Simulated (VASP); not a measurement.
# AlB2As3 (P3m1) in VASP: a series of runs

Runs on AlB2As3. Level: PBE. Tasks: relaxation of cell and atoms, single point.

Program: VASP 6.6.1. These are calculated values, not measurements. Logs are shortened: lines on timing, memory, paths and dates and some standing lists are left out, and cuts for length are marked.

## 1. The cell of the first run

Symmetry: P3m1, No. 156, trigonal system. The conventional cell has a = 3.579 Å, b = 3.579 Å, c = 18.255 Å, α = 90.00°, β = 90.00°, γ = 120.00°. Within 3.1 Å of Al (site symmetry 3m) lie 4 As at 2.34 to 2.49 Å. Al (site symmetry 3m) has 4 As at 2.34 to 2.49 Å within 3.1 Å. Within 2.8 Å of B (site symmetry 3m) lie 4 As at 2.11 to 2.17 Å. B (site symmetry 3m) has 4 As at 2.09 to 2.17 Å within 2.8 Å. B (site symmetry 3m) has 4 As at 2.11 to 2.17 Å within 2.8 Å. Within 2.8 Å of B (site symmetry 3m) lie 4 As at 2.09 to 2.17 Å. As (site symmetry 3m) has 3 B at 2.17 Å and 1 Al at 2.49 Å within 2.9 Å. As (site symmetry 3m) has 3 B at 2.17 Å and 1 Al at 2.49 Å within 2.9 Å.

## 2. Relaxation of cell and atoms, PBE

INCAR reads:

```
SYSTEM = AlB2As3
PREC     = Accurate       ! precision mode
ENCUT    = 600            ! plane-wave cutoff, eV
EDIFF    = 1E-7           ! SCF threshold, eV
ISMEAR   = 0              ! smearing method
SIGMA    = 0.01           ! smearing width, eV
LREAL    = .False.        ! projectors in reciprocal space
LASPH    = .True.         ! aspherical terms in the spheres
NELM     = 60             ! most SCF steps
ALGO     = Normal         ! electronic algorithm
ISIF     = 3              ! what is computed and relaxed
LWAVE    = .False.        ! write WAVECAR
LCHARG   = .False.        ! write CHGCAR
GGA      = PE             ! functional
IBRION   = 2              ! ionic algorithm
NSW      = 100            ! ionic steps
EDIFFG   = -0.01          ! ionic threshold
```

KPOINTS reads:

```
Automatic mesh
0
Gamma
  12 12 2
  0 0 0
```

POSCAR reads:

```
AlB2As3
1.0
    3.5788534289      0.0000000000      0.0000000000
   -1.7894267144      3.0993779858      0.0000000000
    0.0000000000      0.0000000000     18.2545995234
Al B As
2 4 6
Direct
    0.3333333333      0.6666666667      0.9949989132
    0.3333333333      0.6666666667      0.3424645426
    0.3333333333      0.6666666667      0.6683378845
    0.6666666667      0.3333333333      0.1678291337
    0.6666666667      0.3333333333      0.5158345552
    0.6666666667      0.3333333333      0.8203849999
    0.3333333333      0.6666666667      0.1312569606
    0.3333333333      0.6666666667      0.4787734998
    0.3333333333      0.6666666667      0.7837132662
    0.6666666667      0.3333333333      0.2823364491
    0.6666666667      0.3333333333      0.6312678482
    0.6666666667      0.3333333333      0.9348019670
```

Potentials or basis: VASP PAW PBE potentials, release 64 (Al, B, As).

On the command line:

```sh
$ cat potpaw_PBE.64/Al/POTCAR potpaw_PBE.64/B/POTCAR potpaw_PBE.64/As/POTCAR > POTCAR
$ mpirun -np 1 vasp_std > vasp.out
```

OUTCAR:

```text
SYSTEM = AlB2As3
   PREC = Accurate
   ENCUT = 600
   EDIFF = 1E-7
   ISMEAR = 0
   LREAL = .False.
   LASPH = .True.
   NELM = 60
   ISIF = 3
   GGA = PE
   IBRION = 2
   NSW = 100
   EDIFFG = -0.01

 ion  position               nearest neighbor table
   1  0.333  0.667  0.995-  12 2.34  12 2.34  12 2.34   7 2.49
   2  0.333  0.667  0.342-  10 2.34  10 2.34  10 2.34   8 2.49
   3  0.333  0.667  0.668-   9 2.11  11 2.17  11 2.17  11 2.17
   4  0.667  0.333  0.168-  10 2.09   7 2.17   7 2.17   7 2.17
   5  0.667  0.333  0.516-  11 2.11   8 2.17   8 2.17   8 2.17
   6  0.667  0.333  0.820-  12 2.09   9 2.17   9 2.17   9 2.17
   7  0.333  0.667  0.131-   4 2.17   4 2.17   4 2.17   1 2.49
   8  0.333  0.667  0.479-   5 2.17   5 2.17   5 2.17   2 2.49
   9  0.333  0.667  0.784-   3 2.11   6 2.17   6 2.17   6 2.17
  10  0.667  0.333  0.282-   4 2.09   2 2.34   2 2.34   2 2.34
  11  0.667  0.333  0.631-   5 2.11   3 2.17   3 2.17   3 2.17
  12  0.667  0.333  0.935-   6 2.09   1 2.34   1 2.34   1 2.34

  LATTYP: Found a hexagonal cell.
 ALAT       =     3.5788534289
 C/A-ratio  =     5.1006837486

  Lattice vectors:

 A1 = (   3.5788534289,   0.0000000000,   0.0000000000)
 A2 = (  -1.7894267144,   3.0993779858,   0.0000000000)
 A3 = (   0.0000000000,   0.0000000000,  18.2545995234)

Analysis of symmetry for initial positions (statically):
=====================================================================
 Subroutine PRICEL returns:
 Original cell was already a primitive cell.

 Routine SETGRP: Setting up the symmetry group for a
 hexagonal supercell.

 Subroutine GETGRP returns: Found  6 space group operations
 (whereof  6 operations were pure point group operations)
 out of a pool of 24 trial point group operations.

The static configuration has the point symmetry C_3v.

Analysis of symmetry for dynamics (positions and initial velocities):
=====================================================================
 Subroutine PRICEL returns:
 Original cell was already a primitive cell.

 Routine SETGRP: Setting up the symmetry group for a
 hexagonal supercell.

 Subroutine GETGRP returns: Found  6 space group operations
 (whereof  6 operations were pure point group operations)
 out of a pool of 24 trial point group operations.

The dynamic configuration has the point symmetry C_3v.

 Subroutine INISYM returns: Found  6 space group operations
 (whereof  6 operations are pure point group operations),
 and found     1 'primitive' translations

----------------------------------------------------------------------------------------

                                     Primitive cell

  volume of cell :     202.4840

  direct lattice vectors                    reciprocal lattice vectors
     3.578853429  0.000000000  0.000000000     0.279419099  0.161322692  0.000000000
    -1.789426714  3.099377986  0.000000000     0.000000000  0.322645384  0.000000000
     0.000000000  0.000000000 18.254599523     0.000000000  0.000000000  0.054780714

  length of vectors
     3.578853429  3.578853429 18.254599523     0.322645384  0.322645384  0.054780714

  position of ions in fractional coordinates (direct lattice)
     0.333333333  0.666666667  0.994998913
     0.333333333  0.666666667  0.342464543
     0.333333333  0.666666667  0.668337884
     0.666666667  0.333333333  0.167829134
     0.666666667  0.333333333  0.515834555
     0.666666667  0.333333333  0.820385000
     0.333333333  0.666666667  0.131256961
     0.333333333  0.666666667  0.478773500
     0.333333333  0.666666667  0.783713266
     0.666666667  0.333333333  0.282336449
     0.666666667  0.333333333  0.631267848
     0.666666667  0.333333333  0.934801967

  ion indices of the primitive-cell ions
   primitive index   ion index
                 1           1
                 2           2
                 3           3
                 4           4
                 5           5
                 6           6
                 7           7
                 8           8
                 9           9
                10          10
                11          11
                12          12

----------------------------------------------------------------------------------------

 KPOINTS: Automatic mesh

Automatic generation of k-mesh.
 Grid dimensions read from file:
 generate k-points for:   12   12    2

 Generating k-lattice:

  Cartesian coordinates                     Fractional coordinates (reciprocal lattice)
     0.023284925  0.013443558  0.000000000     0.083333333 -0.000000000  0.000000000
     0.000000000  0.026887115  0.000000000     0.000000000  0.083333333  0.000000000
     0.000000000  0.000000000  0.027390357     0.000000000  0.000000000  0.500000000

  Length of vectors
     0.026887115  0.026887115  0.027390357

  Shift w.r.t. Gamma in fractional coordinates (k-lattice)
     0.000000000  0.000000000  0.000000000

 Subroutine IBZKPT returns following result:
 ===========================================

 Found     38 irreducible k-points:

 Following reciprocal coordinates:
            Coordinates               Weight
  0.000000  0.000000  0.000000      1.000000
  0.083333  0.000000  0.000000      6.000000
  0.166667  0.000000  0.000000      6.000000
  0.250000  0.000000  0.000000      6.000000
  0.333333  0.000000  0.000000      6.000000
  0.416667  0.000000  0.000000      6.000000
[... 16 lines left out ...]
  0.250000  0.000000  0.500000      6.000000
  0.333333  0.000000  0.500000      6.000000
 [... further k-points ...]
   k-points           NKPTS =     38   k-points in BZ     NKDIM =     38   number of bands    NBANDS=     31
   number of dos      NEDOS =    301   number of ions     NIONS =     12
   total plane-waves  NPLWV = 135000
   dimension x,y,z NGX =    30 NGY =   30 NGZ =  150
   dimension x,y,z NGXF=    60 NGYF=   60 NGZF=  300
   ions per type =               2   4   6
   NGX,Y,Z   is equivalent  to a cutoff of  13.94, 13.94, 13.66 a.u.
   NGXF,Y,Z  is equivalent  to a cutoff of  27.87, 27.87, 27.32 a.u.
 SYSTEM =  AlB2As3
   PREC   = accura    normal or accurate (medium, high low for compatibility)
   ISTART =      0    job   : 0-new  1-cont  2-samecut
   ICHARG =      2    charge: 1-file 2-atom 10-const
   ISPIN  =      1    spin polarized calculation?
   LNONCOLLINEAR =      F non collinear calculations
   LSORBIT =      F    spin-orbit coupling
   LASPH  =      T    aspherical Exc in radial PAW
   ENCUT  =  600.0 eV  44.10 Ry    6.64 a.u.   7.15  7.15 36.46*2*pi/ulx,y,z
   NELM   =     60;   NELMIN=  2; NELMDL= -5     # of ELM steps
   EDIFF  = 0.1E-06   stopping-criterion for ELM
   LREAL  =      F    real-space projection
   EDIFFG = -.1E-01   stopping-criterion for IOM
   NSW    =    100    number of steps for IOM
   IBRION =      2    ionic relax: 0-MD 1-quasi-New 2-CG
   NFREE  =      1    steps in history (QN), initial steepest desc. (CG)
   ISIF   =      3    stress and relaxation
   ISYM   =      2    0-nonsym 1-usesym 2-fastsym
   POTIM  = 0.5000    time-step for ionic-motion
   TEBEG  =    0.0;   TEEND  =   0.0 temperature during run
   PSTRESS=    0.0 pullay stress
   NELECT =      48.0000    total number of electrons
   NUPDOWN=      -1.0000    fix difference up-down
   EMIN   =  10.00;   EMAX   =-10.00  energy-range for DOS
   EFERMI =   0.00;   METHOD = LEGACY
   ISMEAR =     0;   SIGMA  =   0.01  broadening in eV -4-tet -1-fermi 0-gaus
   EFERMI_NEDOS =   21; number of points for ismear=-14 and -15
   IALGO  =     38    algorithm
   IMIX   =      4    mixing-type and parameters
     AMIX     =   0.40;   BMIX     =  1.00
     AMIX_MAG =   1.60;   BMIX_MAG =  1.00
  volume/ion in A,a.u.               =      16.87       113.87
  Fermi-wavevector in a.u.,A,eV,Ry     =   1.013192  1.914655 13.967164  1.026558
  Thomas-Fermi vector in A             =   2.146346
   LORBIT       =      0    0 simple, 1 ext, 2 COOP (PROOUT), +10 PAW based schemes
   GGA     = PE    functional components
   LHFCALC =     F    Hartree Fock is set to
   AEXX    =    0.0000 exact exchange contribution
   IVDW    =     0    specifies the selected vdW correction
   LEPSILON=     F    determine dielectric tensor
   LRPA    =     F    only Hartree local field effects (RPA)
 conjugate gradient relaxation of ions
 non-spin polarized calculation
 Gauss-broadening in eV      SIGMA  =   0.01
  energy-cutoff  :      600.00
  volume of cell :      202.48
 maximum number of plane-waves:      6801
 NGX is ok and might be reduce to    30

--------------------------------------- Ionic step        1  -------------------------------------------

 number of electron      48.0000001 magnetization

 Free energy of the ion-electron system (eV)
  ---------------------------------------------------
  ext. energy  EPLUGINS =         0.00000000
  ---------------------------------------------------
  free energy    TOTEN  =       -61.80707838 eV

  energy without entropy =      -61.80702714  energy(sigma->0) =      -61.80705276

------------------------ aborting loop because EDIFF is reached ----------------------------------------

  FORCE on cell =-STRESS in cart. coord.  units (eV):
  Direction    XX          YY          ZZ          XY          YZ          ZX
  --------------------------------------------------------------------------------------
  -------------------------------------------------------------------------------------
  Total        0.2718585      0.2718585      0.5424168      0.0000000     -0.0000000     -0.0000000
  in kB        2.1511104      2.1511104      4.2919328      0.0000000     -0.0000000     -0.0000000
  external PRESSURE =       2.8647179 kB  Pullay stress =       0.0000000 kB
[... 215 lines left out ...]
  energy  without entropy=      -61.8080995339  energy(sigma->0) =      -61.80809988

--------------------------------------- Ionic step        6  -------------------------------------------

 number of electron      48.0000001 magnetization

 Free energy of the ion-electron system (eV)
  ---------------------------------------------------
  ext. energy  EPLUGINS =         0.00000000
  ---------------------------------------------------
  free energy    TOTEN  =       -61.80812947 eV

  energy without entropy =      -61.80812894  energy(sigma->0) =      -61.80812921

 E-fermi :   5.9928     XC(G=0):  -9.8716

 val. band max:        5.9702875466   @ k =   0.0000   0.0000   0.0000
 cond. band min:       6.0173863584   @ k =   0.4167   0.0000   0.0000
 fundamental gap:      0.0470988118
 Fermi energy:         5.9927555633

 k-point     1 :       0.0000    0.0000    0.0000
  band No.  band energies     occupation
      1      -9.1394      2.00000
      2      -8.5469      2.00000
      3      -8.4816      2.00000
      4      -7.5126      2.00000
      5      -7.0542      2.00000
      6      -6.5336      2.00000
[... 805 lines left out ...]
     30       7.9111      0.00000
     31       8.3841      0.00000

 [... further k-points ...]

------------------------ aborting loop because EDIFF is reached ----------------------------------------

  FORCE on cell =-STRESS in cart. coord.  units (eV):
  Direction    XX          YY          ZZ          XY          YZ          ZX
  --------------------------------------------------------------------------------------
  -------------------------------------------------------------------------------------
  Total       -0.0028664     -0.0028664      0.0058802     -0.0000000      0.0000000     -0.0000000
  in kB       -0.0226089     -0.0226089      0.0463808     -0.0000000      0.0000000     -0.0000000
  external PRESSURE =       0.0003877 kB  Pullay stress =       0.0000000 kB
[... 27 lines left out ...]
  FREE ENERGIE OF THE ION-ELECTRON SYSTEM (eV)
  ---------------------------------------------------
  free  energy   TOTEN  =       -61.8081294681 eV

  energy  without entropy=      -61.8081289439  energy(sigma->0) =      -61.80812921

 reached required accuracy - stopping structural energy minimisation
```

It took 37 min on 1 thread of Intel Xeon 8259CL, shared host; peak memory 0.55 GiB.

Results:

* Free energy: -61.8081 eV
* Relaxed volume: 16.93 Å³/atom
* Relaxed cell: a = 3.583 Å, b = 3.583 Å, c = 18.273 Å, α = 90.00°, β = 90.00°, γ = 120.00°
* Space group after relaxing (to 0.1 Å): P3m1 (No. 156)
* Energy gained by relaxing: 0.1 meV/atom
* Ionic steps: 6
* Pressure after relaxing: 0.0 GPa
* Largest force after relaxing: 0.008 eV/Å
* Band gap on the k mesh: 0.05 eV (least direct gap 0.17 eV)

Forces in eV/Å, atoms in the order of the input:
```
Al   0.000  0.000  0.005
Al   0.000  0.000 -0.002
B    0.000  0.000  0.005
B    0.000  0.000 -0.003
B    0.000  0.000 -0.005
B    0.000  0.000  0.006
As   0.000  0.000  0.002
As   0.000  0.000 -0.005
As   0.000  0.000  0.006
As   0.000  0.000 -0.008
As   0.000  0.000 -0.003
As   0.000  0.000  0.003
```

The path:
```
step  energy change (eV)  largest force (eV/Å)  pressure (GPa)  volume (Å³)
   1              0.0000                0.0734            0.29       202.48
   2             -0.0007                0.0418           -0.15       203.37
   3             -0.0009                0.0240           -0.01       203.08
   4             -0.0010                0.0150           -0.01       203.12
   5             -0.0010                0.0170           -0.01       203.14
   6             -0.0011                0.0084            0.00       203.13
```

Final structure:
```cif
data_structure
_symmetry_space_group_name_H-M 'P 1'
_symmetry_Int_Tables_number 1
_cell_length_a 3.5827
_cell_length_b 3.5827
_cell_length_c 18.2727
_cell_angle_alpha 90.000
_cell_angle_beta 90.000
_cell_angle_gamma 120.000
_cell_volume 203.13
loop_
_atom_site_label
_atom_site_type_symbol
_atom_site_fract_x
_atom_site_fract_y
_atom_site_fract_z
_atom_site_occupancy
Al1 Al 0.33333 0.66667 0.99482 1
Al2 Al 0.33333 0.66667 0.34238 1
B1 B 0.33333 0.66667 0.66835 1
B2 B 0.66667 0.33333 0.16784 1
B3 B 0.66667 0.33333 0.51572 1
B4 B 0.66667 0.33333 0.82046 1
As1 As 0.33333 0.66667 0.13113 1
As2 As 0.33333 0.66667 0.47859 1
As3 As 0.33333 0.66667 0.78386 1
As4 As 0.66667 0.33333 0.28251 1
As5 As 0.66667 0.33333 0.63132 1
As6 As 0.66667 0.33333 0.93503 1
```

Caveat: semilocal functionals underestimate gaps, and a narrow one can read as zero. A k mesh can miss the band edges.

(Part 1 of 2 ends here.)
